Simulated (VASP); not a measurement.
# EuGe3Pt in VASP: single point with PBE

Aim: the single point of EuGe3Pt with PBE.

Everything below comes from runs of VASP 6.6.1. Logs are shortened: lines on timing, memory, paths and dates and some standing lists are left out, and cuts for length are marked.

### Step 1. The cell of the first run

The cell holds a disordered packing, 5 atoms: a = 5.549 Å, b = 4.813 Å, c = 3.891 Å, α = 93.78°, β = 81.95°, γ = 81.43°.

### Step 2. Single point, PBE

The input, INCAR:

```
PREC = Accurate
ENCUT = 520
EDIFF = 1E-6
ISMEAR = 1
SIGMA = 0.2669
LREAL = F
LASPH = T
NELM = 200
ALGO = Normal
ISIF = 2
LWAVE = F
LCHARG = F
GGA = PE
NBANDS = 42
GGA_COMPAT = F
LMAXMIX = 6
```

The input, KPOINTS:

```
Automatic mesh
0
Gamma
  4 4 5
  0 0.5 0.5
```

The input, POSCAR:

```
EuGe3Pt
1.0
    5.4934890000     -0.1043810000      0.7757100000
    0.8333170000      4.7388370000     -0.1344850000
   -0.0012770000     -0.1502710000      3.8879450000
Eu Pt Ge
1 1 3
Direct
    0.8646550000      0.3816260000      0.5163860000
    0.3079610000      0.5663080000      0.7167190000
    0.5183030000      0.7350660000      0.1887090000
    0.9218730000      0.8730160000      0.0420730000
    0.4844340000      0.0580260000      0.7564170000
```

Potentials or basis: VASP PAW PBE potentials, release 64 (Eu, Pt, Ge_d).

Launch:

```bash
cat potpaw_PBE.64/Eu/POTCAR potpaw_PBE.64/Pt/POTCAR potpaw_PBE.64/Ge_d/POTCAR > POTCAR
mpirun -np 1 vasp_std > vasp.out
```

OUTCAR:

```text
PREC = Accurate
   ENCUT = 520
   EDIFF = 1E-6
   ISMEAR = 1
   LREAL = F
   LASPH = T
   NELM = 200
   ISIF = 2
   GGA = PE

 ion  position               nearest neighbor table
   1  0.865  0.382  0.516-   3 2.87   5 2.89   4 2.92   2 2.92   2 3.06   4 3.11   4 3.12   3 3.23

   2  0.308  0.566  0.717-   3 2.46   3 2.47   5 2.52   4 2.53   5 2.70   1 2.92   1 3.06
   3  0.518  0.735  0.189-   5 2.37   4 2.43   2 2.46   2 2.47   5 2.58   1 2.87   1 3.23
   4  0.922  0.873  0.042-   3 2.43   2 2.53   5 2.86   1 2.92   1 3.11   1 3.12
   5  0.484  0.058  0.756-   3 2.37   2 2.52   3 2.58   2 2.70   4 2.86   1 2.89

  LATTYP: Found a triclinic cell.
 ALAT       =     4.8134270069
 B/A-ratio  =     1.2436652454
 C/A-ratio  =     1.7339827445
 COS(alpha) =     0.0205536114
 COS(beta)  =     0.5084351371
 COS(gamma) =     0.7611784070

  Lattice vectors:

 A1 = (  -0.8333170000,  -4.7388370000,   0.1344850000)
 A2 = (  -0.8320400000,  -4.5885660000,  -3.7534600000)
 A3 = (   4.6588950000,  -4.9934890000,   4.7981400000)

Analysis of symmetry for initial positions (statically):
=====================================================================
 Subroutine PRICEL returns:
 Original cell was already a primitive cell.

 Routine SETGRP: Setting up the symmetry group for a
 triclinic supercell.

 Subroutine GETGRP returns: Found  1 space group operations
 (whereof  1 operations were pure point group operations)
 out of a pool of  2 trial point group operations.

The static configuration has the point symmetry C_1 .

Analysis of symmetry for dynamics (positions and initial velocities):
=====================================================================
 Subroutine PRICEL returns:
 Original cell was already a primitive cell.

 Routine SETGRP: Setting up the symmetry group for a
 triclinic supercell.

 Subroutine GETGRP returns: Found  1 space group operations
 (whereof  1 operations were pure point group operations)
 out of a pool of  2 trial point group operations.

The dynamic configuration has the point symmetry C_1 .

 Subroutine INISYM returns: Found  1 space group operations
 (whereof  1 operations are pure point group operations),
 and found     1 'primitive' translations

[... 99 lines left out ...]
   NELM   =    200;   NELMIN=  2; NELMDL= -5     # of ELM steps
   EDIFF  = 0.1E-05   stopping-criterion for ELM
   LREAL  =      F    real-space projection
   EDIFFG = 0.1E-04   stopping-criterion for IOM
   NSW    =      0    number of steps for IOM
   IBRION =     -1    ionic relax: 0-MD 1-quasi-New 2-CG
   NFREE  =      0    steps in history (QN), initial steepest desc. (CG)
   ISIF   =      2    stress and relaxation
   ISYM   =      2    0-nonsym 1-usesym 2-fastsym
   POTIM  = 0.5000    time-step for ionic-motion
   TEBEG  =    0.0;   TEEND  =   0.0 temperature during run
   PSTRESS=    0.0 pullay stress
   NELECT =      69.0000    total number of electrons
   NUPDOWN=      -1.0000    fix difference up-down
   EMIN   =  10.00;   EMAX   =-10.00  energy-range for DOS
   EFERMI =   0.00;   METHOD = LEGACY
   ISMEAR =     1;   SIGMA  =   0.27  broadening in eV -4-tet -1-fermi 0-gaus
   EFERMI_NEDOS =   21; number of points for ismear=-14 and -15
   IALGO  =     38    algorithm
   IMIX   =      4    mixing-type and parameters
     AMIX     =   0.40;   BMIX     =  1.00
     AMIX_MAG =   1.60;   BMIX_MAG =  1.00
  volume/ion in A,a.u.               =      20.27       136.79
  Fermi-wavevector in a.u.,A,eV,Ry     =   1.440186  2.721557 28.220333  2.074136
  Thomas-Fermi vector in A             =   2.558958
   LORBIT       =      0    0 simple, 1 ext, 2 COOP (PROOUT), +10 PAW based schemes
   GGA     = PE    functional components
   LHFCALC =     F    Hartree Fock is set to
   AEXX    =    0.0000 exact exchange contribution
   IVDW    =     0    specifies the selected vdW correction
   LEPSILON=     F    determine dielectric tensor
   LRPA    =     F    only Hartree local field effects (RPA)
 non-spin polarized calculation
 Methfessel and Paxton  Order N= 1 SIGMA  =   0.27
  energy-cutoff  :      520.00
  volume of cell :      101.35
 maximum number of plane-waves:      2737
 NGX is ok and might be reduce to    42

 number of electron      68.9999997 magnetization

 Free energy of the ion-electron system (eV)
  ---------------------------------------------------
  ext. energy  EPLUGINS =         0.00000000
  ---------------------------------------------------
  free energy    TOTEN  =       -25.45587935 eV

  energy without entropy =      -25.22218668  energy(sigma->0) =      -25.37798180

 E-fermi :   6.2581     XC(G=0): -11.2027

 val. band max:        6.2576632437   @ k =  -0.0000   0.3750   0.1000
 cond. band min:       6.2585321599   @ k =  -0.2500   0.3750   0.1000
 fundamental gap:      0.0008689162
 Fermi energy:         6.2581195107

 k-point     1 :      -0.0000    0.1250    0.1000
  band No.  band energies     occupation
      1     -34.4509      2.00000
      2     -18.6175      2.00000
      3     -18.5354      2.00000
      4     -18.5068      2.00000
      5     -18.4981      2.00000
      6     -18.4631      2.00000
[... 1069 lines left out ...]
     41       8.7278     -0.00000
     42       9.1985     -0.00000

 [... further k-points ...]

------------------------ aborting loop because EDIFF is reached ----------------------------------------

  FORCE on cell =-STRESS in cart. coord.  units (eV):
  Direction    XX          YY          ZZ          XY          YZ          ZX
  --------------------------------------------------------------------------------------
  -------------------------------------------------------------------------------------
  Total        6.7449358      2.9979335      5.7801717      1.6937488      0.6797860      1.0976930
  in kB      106.6278492     47.3930681     91.3763005     26.7757622     10.7464503     17.3529658
  external PRESSURE =      81.7990726 kB  Pullay stress =       0.0000000 kB

 VOLUME and BASIS-vectors are now :
 -----------------------------------------------------------------------------
  energy-cutoff  :      520.00
  volume of cell :      101.35
      direct lattice vectors                 reciprocal lattice vectors
     5.493489000 -0.104381000  0.775710000     0.181592331 -0.031966095 -0.001175861
     0.833317000  4.738837000 -0.134485000     0.002854118  0.210751543  0.008146589
    -0.001277000 -0.150271000  3.887945000    -0.036131980  0.013667719  0.257721681

 POSITION                                       TOTAL-FORCE (eV/Angst)
 -----------------------------------------------------------------------------------
      5.06733      1.64061      2.62708         1.084084     -0.415284      0.201688
      2.16278      2.54379      2.94929        -0.839378     -0.332526      0.077039
      3.45959      3.40090      1.03689        -0.931340     -0.934887      0.679888
      5.79174      4.03453      0.76128         1.146525      0.422225     -0.465523
      2.70862      0.11074      3.30888        -0.459892      1.260472     -0.493092
 -----------------------------------------------------------------------------------
    total drift:                                0.002149     -0.000569      0.000330

  FREE ENERGIE OF THE ION-ELECTRON SYSTEM (eV)
  ---------------------------------------------------
  free  energy   TOTEN  =       -25.4558793533 eV

  energy  without entropy=      -25.2221866836  energy(sigma->0) =      -25.37798180
```

stdout:

```text
POSCAR found type information on POSCAR EuPtGe
 POSCAR found :  3 types and       5 ions
 scaLAPACK will be used
 LDA part: xc-table for (Slater+PW92), standard interpolation
 POSCAR, INCAR and KPOINTS ok, starting setup
 FFT: planning ... GRIDC
 FFT: planning ... GRID_SOFT
 FFT: planning ... GRID
 WAVECAR not read
 entering main loop
```

Wall time 10 min (1 thread of Intel Xeon 8481C, shared host); peak memory 0.33 GiB.

Results:

| Quantity | Value |
| --- | --- |
| Free energy | -25.4559 eV |
| Pressure | 8.2 GPa |
| Largest force | 1.484 eV/Å |
| Band gap on the k mesh | zero (an odd number of electrons rules out a gap without spin polarisation) |

Forces on the atoms (eV/Å):
```
Eu   1.084 -0.415  0.202
Pt  -0.839 -0.333  0.077
Ge  -0.931 -0.935  0.680
Ge   1.147  0.422 -0.466
Ge  -0.460  1.260 -0.493
```

Caveat: spin-orbit coupling is left out, which moves the levels of the heavy elements; an odd number of electrons without spin polarisation forces a metal; a magnetic or distorted state may lie lower; semilocal functionals describe open f shells poorly, which spoils levels, moments and volumes. Spin polarisation is off, so any magnetic state and its effect on volume and gap are missing.
